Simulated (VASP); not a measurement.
# Mo (Fm-3m) in VASP: elastic constants with PBE exchange alone

Aim: the elastic constants of Mo with PBE exchange alone.

Program: VASP 6.6.1. These are calculated values, not measurements. Logs are shortened: lines on timing, memory, paths and dates and some standing lists are left out, and cuts for length are marked.

## 1. The cell of the first run

The structure is cubic, space group Fm-3m (No. 225). The conventional cell has a = 4.030 Å, b = 4.030 Å, c = 4.030 Å, α = 90.00°, β = 90.00°, γ = 90.00°. Within 3.8 Å of Mo (site symmetry m-3m) lie 12 Mo at 2.85 Å.

This isn't the form of Mo at room conditions, which is bcc.

## 2. Elastic constants, PBE exchange alone

INCAR reads:

```
SYSTEM = Mo
AGGAC = 0.0
ALDAC = 0.0
ALGO = Normal
EDIFF = 1E-8
ENCUT = 500
GGA = PE
GGA_COMPAT = .False.
IBRION = 6
ISIF = 3
ISMEAR = 0
LASPH = .True.
LCHARG = .True.
LREAL = .False.
LWAVE = .False.
NELM = 120
NFREE = 2
NSW = 1
POTIM = 0.015
PREC = Accurate
SIGMA = 0.15
```

KPOINTS reads:

```
k-points
0
Gamma
  8 8 8
  0 0 0
```

POSCAR reads:

```
Mo
1.0
    0.0000000000      2.0150000000      2.0150000000
    2.0150000000      0.0000000000      2.0150000000
    2.0150000000      2.0150000000      0.0000000000
Mo
1
Direct
    0.0000000000      0.0000000000      0.0000000000
```

Potentials or basis: VASP PAW PBE potentials, release 64 (Mo_sv).

Started as:

```sh
> cat potpaw_PBE.64/Mo_sv/POTCAR > POTCAR
> mpirun -np 1 vasp_std > vasp.out
```

OUTCAR:

```text
SYSTEM = Mo
   EDIFF = 1E-8
   ENCUT = 500
   GGA = PE
   IBRION = 6
   ISIF = 3
   ISMEAR = 0
   LASPH = .True.
   LREAL = .False.
   NELM = 120
   NFREE = 2
   NSW = 1
   POTIM = 0.015
   PREC = Accurate

 ion  position               nearest neighbor table
   1  0.000  0.000  0.000-

  LATTYP: Found a face centered cubic cell.
 ALAT       =     4.0300000000

  Lattice vectors:

 A1 = (   0.0000000000,   2.0150000000,   2.0150000000)
 A2 = (   2.0150000000,   0.0000000000,   2.0150000000)
 A3 = (   2.0150000000,   2.0150000000,   0.0000000000)

Analysis of symmetry for initial positions (statically):
=====================================================================
 Subroutine PRICEL returns:
 Original cell was already a primitive cell.

 Routine SETGRP: Setting up the symmetry group for a
 face centered cubic supercell.

 Subroutine GETGRP returns: Found 48 space group operations
 (whereof 48 operations were pure point group operations)
 out of a pool of 48 trial point group operations.

The static configuration has the point symmetry O_h .

Analysis of symmetry for dynamics (positions and initial velocities):
=====================================================================
 Subroutine PRICEL returns:
 Original cell was already a primitive cell.

 Routine SETGRP: Setting up the symmetry group for a
 face centered cubic supercell.

 Subroutine GETGRP returns: Found 48 space group operations
 (whereof 48 operations were pure point group operations)
 out of a pool of 48 trial point group operations.

The dynamic configuration has the point symmetry O_h .

 Subroutine INISYM returns: Found 48 space group operations
 (whereof 48 operations are pure point group operations),
 and found     1 'primitive' translations

----------------------------------------------------------------------------------------

                                     Primitive cell

  volume of cell :      16.3627

  direct lattice vectors                    reciprocal lattice vectors
     0.000000000  2.015000000  2.015000000    -0.248138958  0.248138958  0.248138958
     2.015000000  0.000000000  2.015000000     0.248138958 -0.248138958  0.248138958
     2.015000000  2.015000000  0.000000000     0.248138958  0.248138958 -0.248138958

  length of vectors
     2.849640328  2.849640328  2.849640328     0.429789282  0.429789282  0.429789282

  position of ions in fractional coordinates (direct lattice)
     0.000000000  0.000000000  0.000000000

  ion indices of the primitive-cell ions
   primitive index   ion index
                 1           1

----------------------------------------------------------------------------------------

 KPOINTS: k-points

Automatic generation of k-mesh.
 Grid dimensions read from file:
 generate k-points for:    8    8    8

 Generating k-lattice:

  Cartesian coordinates                     Fractional coordinates (reciprocal lattice)
    -0.031017370  0.031017370  0.031017370     0.125000000  0.000000000  0.000000000
     0.031017370 -0.031017370  0.031017370     0.000000000  0.125000000  0.000000000
     0.031017370  0.031017370 -0.031017370     0.000000000  0.000000000  0.125000000

  Length of vectors
[... 94 lines left out ...]

--------------------------------------- Ionic step        1  -------------------------------------------

 number of electron      14.0000001 magnetization

 Free energy of the ion-electron system (eV)
  ---------------------------------------------------
  ext. energy  EPLUGINS =         0.00000000
  ---------------------------------------------------
  free energy    TOTEN  =        -7.85267028 eV

  energy without entropy =       -7.83477842  energy(sigma->0) =       -7.84372435

------------------------ aborting loop because EDIFF is reached ----------------------------------------

  FORCE on cell =-STRESS in cart. coord.  units (eV):
  Direction    XX          YY          ZZ          XY          YZ          ZX
  --------------------------------------------------------------------------------------
  -------------------------------------------------------------------------------------
  Total        1.9368074      1.9368074      1.9368074     -0.0000000      0.0000000      0.0000000
  in kB      189.6452109    189.6452109    189.6452109     -0.0000000      0.0000000      0.0000000
  external PRESSURE =     189.6452109 kB  Pullay stress =       0.0000000 kB
[... 86 lines left out ...]
  FREE ENERGIE OF THE ION-ELECTRON SYSTEM (eV)
  ---------------------------------------------------
  free  energy   TOTEN  =        -7.8229199980 eV

  energy  without entropy=       -7.8057132600  energy(sigma->0) =       -7.81431663

[... ionic steps 4 to 12 ...]

--------------------------------------- Ionic step       13  -------------------------------------------

 number of electron      14.0000001 magnetization

------------------------ aborting loop because EDIFF is reached ----------------------------------------
[... 65 lines left out ...]
--------------------------------------- Ionic step       15  -------------------------------------------

 number of electron      14.0000001 magnetization

 Free energy of the ion-electron system (eV)
  ---------------------------------------------------
  ext. energy  EPLUGINS =         0.00000000
  ---------------------------------------------------
  free energy    TOTEN  =        -7.85266964 eV

  energy without entropy =       -7.83477778  energy(sigma->0) =       -7.84372371

 E-fermi :  13.1824     XC(G=0): -11.3394

 val. band max:       13.1793808229   @ k =   0.3750   0.1250   0.0000
 cond. band min:      13.1918652044   @ k =  -0.2500   0.1250   0.0000
 fundamental gap:      0.0124843815
 Fermi energy:        13.1824135191

 k-point     1 :       0.0000    0.0000    0.0000
  band No.  band energies     occupation
      1     -47.4506      2.00000
      2     -20.8645      2.00000
      3     -20.8645      2.00000
      4     -20.8645      2.00000
      5       6.6445      2.00000
      6      12.4940      2.00000
      7      12.4940      2.00000
      8      12.4940      2.00000
      9      15.0906      0.00000
     10      15.0906      0.00000
     11      26.3725      0.00000
[... 309 lines left out ...]
 k-point    24 :      -0.3750    0.2500    0.1250
  band No.  band energies     occupation
      1     -47.2090      2.00000
      2     -21.9196      2.00000
      3     -21.3502      2.00000
      4     -21.1281      2.00000
      5      10.0118      2.00000
      6      10.9461      2.00000
      7      12.6194      2.00000
      8      13.6558      0.00001
      9      16.7579      0.00000
     10      20.5399      0.00000
     11      23.2465      0.00000

 [... further k-points ...]
[... 5 lines left out ...]
  --------------------------------------------------------------------------------------
  -------------------------------------------------------------------------------------
  Total        1.9368554      1.9368554      1.9368554      0.0000000      0.0000000      0.0000000
  in kB      189.6499068    189.6499068    189.6499068      0.0000000      0.0000000      0.0000000
  external PRESSURE =     189.6499068 kB  Pullay stress =       0.0000000 kB
[... 16 lines left out ...]
  FREE ENERGIE OF THE ION-ELECTRON SYSTEM (eV)
  ---------------------------------------------------
  free  energy   TOTEN  =        -7.8526696412 eV

  energy  without entropy=       -7.8347777781  energy(sigma->0) =       -7.84372371

 INTERNAL STRAIN TENSORS FROM STRAINED CELLS
 ============================================

 INTERNAL STRAIN TENSOR FOR ION    1 for displacements in x,y,z  (eV/Angst):
          X           Y           Z          XY          YZ          ZX
  --------------------------------------------------------------------------------
  x     0.00000     0.00000     0.00000    -0.00000     0.00000     0.00000
  y     0.00000     0.00000     0.00000     0.00000     0.00000     0.00000
  z    -0.00000     0.00000    -0.00000    -0.00000     0.00000     0.00000

 INTERNAL STRAIN TENSORS FROM DISPLACED ATOMS
 ============================================

 INTERNAL STRAIN TENSOR FOR ION    1 for displacements in x,y,z  (eV/Angst):
          X           Y           Z          XY          YZ          ZX
  --------------------------------------------------------------------------------
  x     0.00000     0.00000     0.00000     0.00000     0.00000     0.00000
  y     0.00000     0.00000     0.00000     0.00000     0.00000     0.00000
  z     0.00000     0.00000     0.00000     0.00000     0.00000     0.00000

 Eigenvectors and eigenvalues of the dynamical matrix
 ----------------------------------------------------

   1 f  =    0.000000 THz     0.000000 2PiTHz    0.000000 cm-1     0.000000 meV
             X         Y         Z           dx          dy          dz
      0.000000  0.000000  0.000000    -0.981925    0.189269    0.000000

   2 f  =    0.000000 THz     0.000000 2PiTHz    0.000000 cm-1     0.000000 meV
             X         Y         Z           dx          dy          dz
      0.000000  0.000000  0.000000     0.000000    0.000000    1.000000

   3 f  =    0.000000 THz     0.000000 2PiTHz    0.000000 cm-1     0.000000 meV
             X         Y         Z           dx          dy          dz
      0.000000  0.000000  0.000000     0.189269    0.981925    0.000000

--------------------------------------------------------------------------------------------------------

 ELASTIC MODULI CONTR FROM IONIC RELAXATION (kBar)
 Direction    XX          YY          ZZ          XY          YZ          ZX
 --------------------------------------------------------------------------------
 XX           0.0000      0.0000      0.0000      0.0000      0.0000      0.0000
 YY           0.0000      0.0000      0.0000      0.0000      0.0000      0.0000
 ZZ           0.0000      0.0000      0.0000      0.0000      0.0000      0.0000
 XY           0.0000      0.0000      0.0000      0.0000      0.0000      0.0000
 YZ           0.0000      0.0000      0.0000      0.0000      0.0000      0.0000
 ZX           0.0000      0.0000      0.0000      0.0000      0.0000      0.0000
 --------------------------------------------------------------------------------

 TOTAL ELASTIC MODULI (kBar)
 Direction    XX          YY          ZZ          XY          YZ          ZX
 --------------------------------------------------------------------------------
 XX         491.9858   3257.3741   3257.3741     -0.0000      0.0000      0.0000
 YY        3257.3741    491.9858   3257.3741      0.0000     -0.0000      0.0000
 ZZ        3257.3741   3257.3741    491.9858      0.0000     -0.0000      0.0000
 XY          -0.0000      0.0000      0.0000   -780.6439      0.0000      0.0000
 YZ           0.0000     -0.0000     -0.0000      0.0000   -780.6439      0.0000
 ZX           0.0000      0.0000      0.0000      0.0000      0.0000   -780.6439
 --------------------------------------------------------------------------------
```

It took 2.5 min on 1 thread of Intel Xeon Platinum 8375C at 2.90GHz (Ice Lake), shared host; peak memory 0.18 GiB.

What came out:

```
Elastic constants C11, C12, C44 : 68, 345, -78 GPa
Voigt bulk modulus              : 253 GPa
```

Elastic tensor in Voigt notation (GPa, in the Cartesian axes of the cell as first typed):
```
 68 345 345   0   0   0
345  68 345   0   0   0
345 345  68   0   0   0
  0   0   0 -78   0   0
  0   0   0   0 -78   0
  0   0   0   0   0 -78
```

Clamped-ion elastic tensor (GPa):
```
 68 345 345   0   0   0
345  68 345   0   0   0
345 345  68   0   0   0
  0   0   0 -78   0   0
  0   0   0   0 -78   0
  0   0   0   0   0 -78
```

On the elastic constants: the cell is under a pressure of 19.0 GPa, the mean of the first three numbers on OUTCAR's first "in kB" line. By the convention of its IBRION = 6 tables, VASP leaves the pressure out of the nine constants of the upper-left block (C11, C12, …, C33). The slopes of stress against strain, which give the moduli and decide stability, include it. So 19.0 GPa was added to those nine, and the others, such as C44, are unchanged. That makes C11 68 GPa in place of 49, and the Voigt bulk modulus 253 GPa in place of 234. The table in the OUTCAR excerpt is as VASP printed it.

Caveat: the cell is under stress, which shifts elastic constants; the elastic tensor has a negative eigenvalue, so either the cell is unstable as it stands or the mesh is too thin.
